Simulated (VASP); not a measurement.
Wanted: the native input for a VASP 6.6.1 run.

```
Task                   : single point
Functional             : PBE
Potentials or basis    : VASP PAW PBE potentials, release 64 (Al, C)
Cutoff                 : 600 eV
k mesh                 : 6 × 6 × 4
Occupations            : gaussian, width 0.1 eV
Spin                   : no spin polarisation
Dipole correction      : no
Further INCAR settings : ALGO = Normal; EDIFF = 1e-06; NBANDS = 14
```

The structure of Al3C lies in POSCAR:

```
Al3C
1.0
    3.9217847609      0.0000000000      0.0000000000
   -1.9608923805      3.3963652312      0.0000000000
    0.0000000000      0.0000000000      4.1390368474
Al C
3 1
Direct
    0.0000000000      0.0000000000      0.5000000000
    0.3333333333      0.6666666667      0.0000000000
    0.6666666667      0.3333333333      0.0000000000
    0.0000000000      0.0000000000      0.0000000000
```

One way to write it, as run:

INCAR

```
SYSTEM = Al3C
ALGO = Normal
EDIFF = 1E-6
ENCUT = 600
GGA = PE
GGA_COMPAT = .False.
ISIF = 2
ISMEAR = 0
LASPH = .True.
LCHARG = .False.
LREAL = .False.
LWAVE = .False.
NBANDS = 14
NELM = 120
PREC = Accurate
SIGMA = 0.1
```

KPOINTS

```
k-points
0
Gamma
  6 6 4
  0 0 0
```

Potentials or basis: VASP PAW PBE potentials, release 64 (Al, C).

Run with:

```sh
$ cat potpaw_PBE.64/Al/POTCAR potpaw_PBE.64/C/POTCAR > POTCAR
$ mpirun -np 1 vasp_std > vasp.out
```

It gave:

```yaml
Pressure: 18.5 GPa
Band_gap_on_the_k_mesh: zero (an odd number of electrons rules out a gap without spin polarisation)
```

Caveat: the k points lie up to 0.38 Å⁻¹ apart, too coarse for converged energies and pressures of a metal.

Run time: 13 s on 1 thread of Intel(R) Xeon(R) Processor (Emerald Rapids) (shared host), peak memory 0.18 GiB.
